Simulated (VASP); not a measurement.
# Co: single point with BLYP

Crystal: Co.

```
Co
1.0
     2.25689    0.00000    0.00000
     0.00000    2.25689    0.00000
     0.00000    0.00000    2.25689
Co
1
Direct
  0.00000 0.00000 0.00000
```

This cell differs from its parent crystal: volume scaled by 0.92.

| Quantity | Value |
| --- | --- |
| Program | VASP 6.6.1 |
| Task | single point |
| Functional | BLYP |
| Potentials or basis | VASP PAW PBE potentials, release 64 (Co) |
| Cutoff | 520 eV |
| k mesh | 15 × 15 × 15 |
| Occupations | fermi-dirac, width 0.1 eV |
| Spin | no spin polarisation |

```
Pressure : 15.5 GPa
```

Levels at points of the mesh, in eV from the Fermi level:
```tsv
k point	band 1	band 2	band 3	band 4	band 5	band 6	band 7	band 8	band 9	band 10
(0.00, 0.00, 0.00)	-8.26	-3.77	-3.77	0.50	0.50	0.50	20.76	20.76	20.76	25.15
```

Run time: 13 s on 1 thread of Intel(R) Xeon(R) Platinum 8559C (Emerald Rapids) (shared host), peak memory 0.12 GiB.

Caveat: the PAW data sets were made with another functional, which shifts forces and pressure a little; the run has no spin polarisation. Spin polarisation is off, so any magnetic state and its effect on volume and gap are missing.
